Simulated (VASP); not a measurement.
# Cl (Fm-3m) in VASP: a series of runs

Runs on Cl. Level: PBE. Tasks: relaxation of cell and atoms, single point.

All numbers are computed with VASP 6.6.1; they aren't measurements. Logs are shortened: lines on timing, memory, paths and dates and some standing lists are left out, and cuts for length are marked.

### 1 The cell of the first run

It takes space group Fm-3m (No. 225, cubic). The conventional cell has a = 3.702 Å, b = 3.702 Å, c = 3.702 Å, α = 90.00°, β = 90.00°, γ = 90.00°. Cl (site symmetry m-3m) has 12 Cl at 2.62 Å within 3.5 Å.

### 2 Relaxation of cell and atoms, PBE, target pressure 57 GPa, at which the enthalpy is minimised

File INCAR:

```
SYSTEM = Cl
ALGO     = Normal         ! electronic algorithm
EDIFF    = 1E-7           ! SCF threshold, eV
EDIFFG   = -0.005         ! ionic threshold
ENCUT    = 500            ! plane-wave cutoff, eV
GGA      = PE             ! functional
GGA_COMPAT= .False.      
IBRION   = 2              ! ionic algorithm
ISIF     = 3              ! what is computed and relaxed
ISMEAR   = -1             ! smearing method
LASPH    = .True.         ! aspherical terms in the spheres
LCHARG   = .False.        ! write CHGCAR
LREAL    = .False.        ! projectors in reciprocal space
LWAVE    = .False.        ! write WAVECAR
NELM     = 120            ! most SCF steps
NELMIN   = 4            
NSW      = 60             ! ionic steps
PREC     = Accurate       ! precision mode
PSTRESS  = 570.0        
SIGMA    = 0.1            ! smearing width, eV
```

File KPOINTS:

```
k-points
0
Gamma
  18 18 18
  0 0 0
```

File POSCAR:

```
Cl
1.0
    0.0000000000      1.8508919786      1.8508919786
    1.8508919786      0.0000000000      1.8508919786
    1.8508919786      1.8508919786      0.0000000000
Cl
1
Direct
    0.0000000000      0.0000000000      0.0000000000
```

Potentials or basis: VASP PAW PBE potentials, release 64 (Cl).

The run is started by

```console
> cat potpaw_PBE.64/Cl/POTCAR > POTCAR
> mpirun -np 1 vasp_std > vasp.out
```

OUTCAR:

```text
SYSTEM = Cl
   EDIFF = 1E-7
   EDIFFG = -0.005
   ENCUT = 500
   GGA = PE
   IBRION = 2
   ISIF = 3
   ISMEAR = -1
   LASPH = .True.
   LREAL = .False.
   NELM = 120
   NELMIN = 4
   NSW = 60
   PREC = Accurate
   PSTRESS = 570.0

 ion  position               nearest neighbor table
   1  0.000  0.000  0.000-

  LATTYP: Found a face centered cubic cell.
 ALAT       =     3.7017839572

  Lattice vectors:

 A1 = (   0.0000000000,   1.8508919786,   1.8508919786)
 A2 = (   1.8508919786,   0.0000000000,   1.8508919786)
 A3 = (   1.8508919786,   1.8508919786,   0.0000000000)

Analysis of symmetry for initial positions (statically):
=====================================================================
 Subroutine PRICEL returns:
 Original cell was already a primitive cell.

 Routine SETGRP: Setting up the symmetry group for a
 face centered cubic supercell.

 Subroutine GETGRP returns: Found 48 space group operations
 (whereof 48 operations were pure point group operations)
 out of a pool of 48 trial point group operations.

The static configuration has the point symmetry O_h .

Analysis of symmetry for dynamics (positions and initial velocities):
=====================================================================
 Subroutine PRICEL returns:
 Original cell was already a primitive cell.

 Routine SETGRP: Setting up the symmetry group for a
 face centered cubic supercell.

 Subroutine GETGRP returns: Found 48 space group operations
 (whereof 48 operations were pure point group operations)
 out of a pool of 48 trial point group operations.

The dynamic configuration has the point symmetry O_h .

 Subroutine INISYM returns: Found 48 space group operations
 (whereof 48 operations are pure point group operations),
 and found     1 'primitive' translations

----------------------------------------------------------------------------------------

                                     Primitive cell

  volume of cell :      12.6816

  direct lattice vectors                    reciprocal lattice vectors
     0.000000000  1.850891979  1.850891979    -0.270140022  0.270140022  0.270140022
     1.850891979  0.000000000  1.850891979     0.270140022 -0.270140022  0.270140022
     1.850891979  1.850891979  0.000000000     0.270140022  0.270140022 -0.270140022

  length of vectors
     2.617556539  2.617556539  2.617556539     0.467896243  0.467896243  0.467896243
[... 88 lines left out ...]
   TEBEG  =    0.0;   TEEND  =   0.0 temperature during run
   PSTRESS=  570.0 pullay stress
   NELECT =       7.0000    total number of electrons
   NUPDOWN=      -1.0000    fix difference up-down
   EMIN   =  10.00;   EMAX   =-10.00  energy-range for DOS
   EFERMI =   0.00;   METHOD = LEGACY
   ISMEAR =    -1;   SIGMA  =   0.10  broadening in eV -4-tet -1-fermi 0-gaus
   EFERMI_NEDOS =   21; number of points for ismear=-14 and -15
   IALGO  =     38    algorithm
   IMIX   =      4    mixing-type and parameters
     AMIX     =   0.40;   BMIX     =  1.00
     AMIX_MAG =   1.60;   BMIX_MAG =  1.00
  volume/ion in A,a.u.               =      12.68        85.58
  Fermi-wavevector in a.u.,A,eV,Ry     =   1.342919  2.537749 24.537169  1.803431
  Thomas-Fermi vector in A             =   2.471034
   LORBIT       =      0    0 simple, 1 ext, 2 COOP (PROOUT), +10 PAW based schemes
   GGA     = PE    functional components
   LHFCALC =     F    Hartree Fock is set to
   AEXX    =    0.0000 exact exchange contribution
   IVDW    =     0    specifies the selected vdW correction
   LEPSILON=     F    determine dielectric tensor
   LRPA    =     F    only Hartree local field effects (RPA)
 conjugate gradient relaxation of ions
 non-spin polarized calculation
  energy-cutoff  :      500.00
  volume of cell :       12.68
 maximum number of plane-waves:       332
   NGX =  9   NGY =  9   NGZ =  9

--------------------------------------- Ionic step        1  -------------------------------------------

 number of electron       7.0000001 magnetization

 Free energy of the ion-electron system (eV)
  ---------------------------------------------------
  ext. energy  EPLUGINS =         0.00000000
  ---------------------------------------------------
  free energy    TOTEN  =        -0.01156502 eV

  energy without entropy =        0.01292372  energy(sigma->0) =        0.00067935

------------------------ aborting loop because EDIFF is reached ----------------------------------------

  FORCE on cell =-STRESS in cart. coord.  units (eV):
  Direction    XX          YY          ZZ          XY          YZ          ZX
  --------------------------------------------------------------------------------------
  -------------------------------------------------------------------------------------
  Total        4.4770704      4.4770704      4.4770704     -0.0000000      0.0000000     -0.0000000
  in kB      565.6285039    565.6285039    565.6285039     -0.0000000      0.0000000     -0.0000000
  external PRESSURE =      -4.3714961 kB  Pullay stress =     570.0000000 kB
[... 61 lines left out ...]
--------------------------------------- Ionic step        3  -------------------------------------------

 number of electron       7.0000001 magnetization

 Free energy of the ion-electron system (eV)
  ---------------------------------------------------
  ext. energy  EPLUGINS =         0.00000000
  ---------------------------------------------------
  free energy    TOTEN  =        -0.00326734 eV

  energy without entropy =        0.02114213  energy(sigma->0) =        0.00893740

 E-fermi :   9.4451     XC(G=0): -12.2467

 val. band max:        9.4376105784   @ k =   0.2778   0.1667   0.0000
 cond. band min:       9.4613054403   @ k =  -0.2778   0.2778   0.0000
 fundamental gap:      0.0236948618
 Fermi energy:         9.4450577550

 k-point     1 :       0.0000    0.0000    0.0000
  band No.  band energies     occupation
      1     -10.9022      2.00000
      2      11.4527      0.00000
      3      11.4527      0.00000
      4      11.4527      0.00000
      5      23.0258      0.00000
      6      23.0258      0.00000
      7      23.0258      0.00000
[... 221 lines left out ...]
 k-point    24 :      -0.2222    0.0556    0.0000
  band No.  band energies     occupation
      1      -9.3400      2.00000
      2       5.9551      2.00000
      3      10.0625      0.00415
      4      10.9360      0.00000
      5      21.1612      0.00000
      6      23.7196      0.00000
      7      23.7947      0.00000

 [... further k-points ...]

------------------------ aborting loop because EDIFF is reached ----------------------------------------

  FORCE on cell =-STRESS in cart. coord.  units (eV):
  Direction    XX          YY          ZZ          XY          YZ          ZX
  --------------------------------------------------------------------------------------
  -------------------------------------------------------------------------------------
  Total        4.5035373      4.5035373      4.5035373      0.0000000      0.0000000     -0.0000000
  in kB      570.0247316    570.0247316    570.0247316      0.0000000      0.0000000     -0.0000000
  external PRESSURE =       0.0247316 kB  Pullay stress =     570.0000000 kB
[... 20 lines left out ...]
  energy  without entropy=        0.0211421265  energy(sigma->0) =        0.00893740

  enthalpy is  TOTEN    =         4.5000745721 eV   P V=        4.5033419073

 reached required accuracy - stopping structural energy minimisation
```

OSZICAR:

```text
N       E                     dE             d eps       ncg     rms          rms(c)
DAV:   1     0.175160889912E+02    0.17516E+02   -0.33629E+03  2821   0.778E+02
[... 19 lines left out ...]
       N       E                     dE             d eps       ncg     rms          rms(c)
DAV:   1    -0.351516535727E-02   -0.14569E-01   -0.75997E-03  2758   0.750E-01    0.109E-01
DAV:   2    -0.332249992351E-02    0.19267E-03   -0.26843E-04  3241   0.148E-01    0.577E-02
DAV:   3    -0.326985258459E-02    0.52647E-04   -0.17118E-04  2807   0.103E-01    0.521E-02
DAV:   4    -0.326586406641E-02    0.39885E-05   -0.23491E-06  3878   0.155E-02    0.239E-02
DAV:   5    -0.326734344259E-02   -0.14794E-05   -0.44189E-07  2919   0.543E-03    0.295E-03
DAV:   6    -0.326733525833E-02    0.81843E-08   -0.21972E-09  1736   0.585E-04
   3 F= 0.45000746E+01 E0= 0.45122793E+01  d E =-.320919E-04
```

It used 25 s of CPU time on 1 thread of Intel(R) Xeon(R) Processor (Emerald Rapids), on a shared host.

What came out:

| Quantity | Value |
| --- | --- |
| Free energy | -0.0033 eV |
| Relaxed volume | 12.66 Å³/atom |
| Relaxed cell | a = 2.616 Å, b = 2.616 Å, c = 2.616 Å, α = 60.00°, β = 60.00°, γ = 60.00° |
| Space group after relaxing (to 0.1 Å) | Fm-3m (No. 225) |
| Energy change on relaxing (the run minimises the enthalpy) | +8.3 meV/atom |
| Ionic steps | 3 |
| Pressure after relaxing | 57.0 GPa |
| Band gap on the k mesh | zero (an odd number of electrons rules out a gap without spin polarisation) |

The path:
| step | energy change (eV) | largest force (eV/Å) | pressure (GPa) | volume (Å³) |
| --- | --- | --- | --- | --- |
| 1 | 0.0000 | 0.0000 | 56.56 | 12.68 |
| 2 | 0.0226 | 0.0000 | 57.77 | 12.62 |
| 3 | 0.0083 | 0.0000 | 57.00 | 12.66 |

Final structure:
```xyz
1
Lattice="0.0000 1.8498 1.8498 1.8498 0.0000 1.8498 1.8498 1.8498 0.0000" Properties=species:S:1:pos:R:3 pbc="T T T"
Cl    0.0000    0.0000    0.0000
```

Levels at points of the mesh, in eV from the Fermi level:
```csv
k point,band 1,band 2,band 3,band 4,band 5,band 6,band 7
"(0.00, 0.00, 0.00)",-20.35,2.01,2.01,2.01,13.58,13.58,13.58
"(0.50, 0.00, 0.00)",-15.88,-9.40,0.64,0.64,10.28,12.70,12.70
"(0.50, 0.50, 0.00)",-14.12,-8.32,-2.25,-2.25,5.77,6.47,24.79
```

Caveat: the cell is relaxed towards a set pressure, so the run minimises the enthalpy, not the energy; an odd number of electrons without spin polarisation forces a metal; a magnetic or distorted state may lie lower.

### 3 Single point, PBE

File INCAR:

```
ALGO = Normal
EDIFF = 1E-6
ENCUT = 500
GGA = PE
GGA_COMPAT = F
ISIF = 2
ISMEAR = -1
LASPH = T
LCHARG = T
LELF = T
LREAL = F
LVHAR = T
LWAVE = F
NBANDS = 10
NELM = 120
PREC = Accurate
SIGMA = 0.1
```

File KPOINTS:

```
k-points
0
Gamma
  18 18 18
```

File POSCAR:

```
Cl
1.0
    0.0000000000      1.8512122289      1.8512122289
    1.8512122289      0.0000000000      1.8512122289
    1.8512122289      1.8512122289      0.0000000000
Cl
1
Direct
    0.0000000000      0.0000000000      0.0000000000
```

Potentials or basis: VASP PAW PBE potentials, release 64 (Cl).

The run is started by

```console
> cat potpaw_PBE.64/Cl/POTCAR > POTCAR
> mpirun -np 1 vasp_std > vasp.out
```

OUTCAR:

```text
EDIFF = 1E-6
   ENCUT = 500
   GGA = PE
   ISIF = 2
   ISMEAR = -1
   LASPH = T
   LREAL = F
   NELM = 120
   PREC = Accurate

 ion  position               nearest neighbor table
   1  0.000  0.000  0.000-

  LATTYP: Found a face centered cubic cell.
 ALAT       =     3.7024244578

  Lattice vectors:

 A1 = (   0.0000000000,   1.8512122289,   1.8512122289)
 A2 = (   1.8512122289,   0.0000000000,   1.8512122289)
 A3 = (   1.8512122289,   1.8512122289,   0.0000000000)

[... 488 lines left out ...]
     10      30.6335      0.00000

 [... further k-points ...]

------------------------ aborting loop because EDIFF is reached ----------------------------------------

  FORCE on cell =-STRESS in cart. coord.  units (eV):
  Direction    XX          YY          ZZ          XY          YZ          ZX
  --------------------------------------------------------------------------------------
  -------------------------------------------------------------------------------------
  Total        4.4695848      4.4695848      4.4695848     -0.0000000      0.0000000      0.0000000
  in kB      564.3897692    564.3897692    564.3897692     -0.0000000      0.0000000      0.0000000
  external PRESSURE =     564.3897692 kB  Pullay stress =       0.0000000 kB

 VOLUME and BASIS-vectors are now :
 -----------------------------------------------------------------------------
  energy-cutoff  :      500.00
  volume of cell :       12.69
      direct lattice vectors                 reciprocal lattice vectors
     0.000000000  1.851212229  1.851212229    -0.270093289  0.270093289  0.270093289
     1.851212229  0.000000000  1.851212229     0.270093289 -0.270093289  0.270093289
     1.851212229  1.851212229  0.000000000     0.270093289  0.270093289 -0.270093289

 POSITION                                       TOTAL-FORCE (eV/Angst)
 -----------------------------------------------------------------------------------
      0.00000      0.00000      0.00000         0.000000     -0.000000     -0.000000
 -----------------------------------------------------------------------------------
    total drift:                               -0.000000      0.000000      0.000000

  FREE ENERGIE OF THE ION-ELECTRON SYSTEM (eV)
  ---------------------------------------------------
  free  energy   TOTEN  =        -0.0138942614 eV

  energy  without entropy=        0.0106168386  energy(sigma->0) =       -0.00163871
```

stdout:

```text
POSCAR found type information on POSCAR Cl
 POSCAR found :  1 types and       1 ions
 scaLAPACK will be used
 LDA part: xc-table for (Slater+PW92), standard interpolation
 POSCAR, INCAR and KPOINTS ok, starting setup
 FFT: planning ... GRIDC
 FFT: planning ... GRID_SOFT
 FFT: planning ... GRID
 WAVECAR not read
 entering main loop
```

It took 21 s on 1 thread of Intel Xeon (Emerald Rapids), shared host; peak memory 0.13 GiB.

Results:

```yaml
Free_energy: -0.0139 eV
Pressure: 56.4 GPa
Band_gap_on_the_k_mesh: zero (an odd number of electrons rules out a gap without spin polarisation)
```

Caveat: the cell stands under pressure; an odd number of electrons without spin polarisation forces a metal; a magnetic or distorted state may lie lower.

### 4 Single point, PBE

This run uses another cell than the first one, of 21.46 Å³/atom.

File INCAR:

```
SYSTEM = Cl
  ALGO = Normal
  EDIFF = 1E-6
  ENCUT = 500
  GGA = PE
  GGA_COMPAT = .FALSE.
  ISIF = 2
  ISMEAR = -1
  LASPH = .TRUE.
  LCHARG = .FALSE.
  LREAL = .FALSE.
  LWAVE = .FALSE.
  NBANDS = 10
  NELM = 120
  PREC = Accurate
  SIGMA = 0.1
```

File KPOINTS:

```
k-points
0
G
  15 15 15
  0 0 0
```

File POSCAR:

```
Cl
1.0
    0.0000000000      2.2055584909      2.2055584909
    2.2055584909      0.0000000000      2.2055584909
    2.2055584909      2.2055584909      0.0000000000
Cl
1
Direct
    0.0000000000      0.0000000000      0.0000000000
```

The run is started by

```console
> cat potpaw_PBE.64/Cl/POTCAR > POTCAR
> mpirun -np 1 vasp_std > vasp.out
```

Run time: 8.9 s. Hardware: 1 thread of Intel Xeon (Emerald Rapids), shared host; peak memory 0.14 GiB.

Results (log left out):

- Free energy: -0.9503 eV
- Pressure: -0.1 GPa
- Band gap on the k mesh: zero (an odd number of electrons rules out a gap without spin polarisation)

Levels at points of the mesh, in eV from the Fermi level:
```
           k point  band 1  band 2  band 3  band 4  band 5  band 6  band 7  band 8
(0.00, 0.00, 0.00)  -15.22    0.77    0.77    0.77    9.83   14.07   14.07   14.07
```

Caveat: an odd number of electrons without spin polarisation forces a metal; a magnetic or distorted state may lie lower.

### 5 Relaxation of cell and atoms, PBE, target pressure 57 GPa, at which the enthalpy is minimised

File INCAR:

```
SYSTEM = Cl
PREC = Accurate
ENCUT = 500
EDIFF = 1E-7
ISMEAR = -1
SIGMA = 0.1
LREAL = .FALSE.
LASPH = .TRUE.
NELM = 120
ALGO = Normal
ISIF = 3
LWAVE = .FALSE.
LCHARG = .FALSE.
GGA = PE
IBRION = 2
NSW = 32
EDIFFG = -0.005
PSTRESS = 570.0
GGA_COMPAT = .FALSE.
NELMIN = 4
```

File KPOINTS:

```
regular mesh
0
G
  18 18 18
  0 0 0
```

File POSCAR:

```
Cl
1.0
    0.0000000000      1.8512122288      1.8512122288
    1.8512122288      0.0000000000      1.8512122288
    1.8512122288      1.8512122288      0.0000000000
Cl
1
Direct
    0.0000000000      0.0000000000      0.0000000000
```

The run is started by

```console
> cat potpaw_PBE.64/Cl/POTCAR > POTCAR
> mpirun -np 1 vasp_std > vasp.out
```

It took 33 s on 1 thread of Intel Xeon (Emerald Rapids), shared host; peak memory 0.13 GiB.

It converged, with:

| Property | Result |
| --- | --- |
| Free energy | -0.0033 eV |
| Relaxed volume | 12.66 Å³/atom |
| Relaxed cell | a = 2.616 Å, b = 2.616 Å, c = 2.616 Å, α = 60.00°, β = 60.00°, γ = 60.00° |
| Space group after relaxing (to 0.1 Å) | Fm-3m (No. 225) |
| Energy change on relaxing (the run minimises the enthalpy) | +10.6 meV/atom |
| Ionic steps | 3 |
| Pressure after relaxing | 57.0 GPa |
| Band gap on the k mesh | zero (an odd number of electrons rules out a gap without spin polarisation) |

The path:
```
step  energy change (eV)  largest force (eV/Å)  pressure (GPa)  volume (Å³)
   1              0.0000                0.0000           56.44        12.69
   2              0.0290                0.0000           57.98        12.61
   3              0.0106                0.0000           57.00        12.66
```

Final structure:
```
Cl
1.0
     0.00000    1.84975    1.84975
     1.84975    0.00000    1.84975
     1.84975    1.84975    0.00000
Cl
1
Direct
  0.00000 0.00000 0.00000
```

Levels at points of the mesh, in eV from the Fermi level:
```csv
k point,band 2,band 3,band 4,band 5,band 6,band 7
"(0.00, 0.00, 0.00)",2.01,2.01,2.01,13.58,13.58,13.58
"(0.50, 0.00, 0.00)",-9.40,0.64,0.64,10.28,12.70,12.70
"(0.50, 0.50, 0.00)",-8.32,-2.25,-2.25,5.77,6.47,24.79
```

Caveat: the cell is relaxed towards a set pressure, so the run minimises the enthalpy, not the energy; an odd number of electrons without spin polarisation forces a metal; a magnetic or distorted state may lie lower.

### 6 Single point, PBE (12.68 Å³/atom)

File INCAR:

```
SYSTEM = Cl
PREC = Accurate
ENCUT = 500
EDIFF = 1E-6
ISMEAR = -1
SIGMA = 0.1
LREAL = .False.
LASPH = .True.
NELM = 120
ALGO = Normal
ISIF = 2
LWAVE = .False.
LCHARG = .False.
GGA = PE
NBANDS = 10
GGA_COMPAT = .False.
```

File KPOINTS:

```
regular mesh
0
Gamma
  18 18 18
  0 0 0
```

File POSCAR:

```
Cl
1.0
    0.0000000000      1.8508919786      1.8508919786
    1.8508919786      0.0000000000      1.8508919786
    1.8508919786      1.8508919786      0.0000000000
Cl
1
Direct
    0.0000000000      0.0000000000      0.0000000000
```

Potentials or basis: VASP PAW PBE potentials, release 64 (Cl).

The run is started by

```console
> cat potpaw_PBE.64/Cl/POTCAR > POTCAR
> mpirun -np 1 vasp_std > vasp.out
```

Wall time 12 s (1 thread of Intel Xeon 8481C, shared host); peak memory 0.14 GiB.

The run converged. Its results:

* Free energy: -0.0116 eV
* Pressure: 56.6 GPa
* Band gap on the k mesh: zero (an odd number of electrons rules out a gap without spin polarisation)

Levels at points of the mesh, in eV from the Fermi level:
```csv
k point,band 2,band 3,band 4,band 5,band 6,band 7
"(0.00, 0.00, 0.00)",2.00,2.00,2.00,13.58,13.58,13.58
"(0.50, 0.00, 0.00)",-9.38,0.63,0.63,10.27,12.70,12.70
"(0.50, 0.50, 0.00)",-8.30,-2.24,-2.24,5.78,6.49,24.77
```

Caveat: the cell stands under pressure; an odd number of electrons without spin polarisation forces a metal; a magnetic or distorted state may lie lower.

### 7 The runs side by side

```tsv
task	cell	k mesh	gap on the mesh (eV)	pressure (GPa)
relaxation of cell and atoms	relaxed to 57 GPa from a = 2.618 Å, angles 60.0°, 1 atom	18 × 18 × 18	none	57.0
single point	a = 2.618 Å, angles 60.0°, 1 atom	18 × 18 × 18	none	56.6
single point	a = 3.119 Å, angles 60.0°, 1 atom	15 × 15 × 15	none	-0.1
```

Alike in all rows: level PBE; potentials or basis VASP PAW PBE potentials, release 64 (Cl); no spin polarisation; cutoff (eV) 500; smearing fermi-dirac 0.1 eV.

Caveats: an odd number of electrons without spin polarisation forces a metal; a magnetic or distorted state may lie lower; the cell is relaxed towards a set pressure, so the run minimises the enthalpy, not the energy (at least some runs); the cell stands under pressure (at least some runs).

Total energies depend on the potentials used, so only differences within one code and one set of settings carry meaning.

The gap in the log of VASP goes by the Fermi energy; the results here count the filled bands.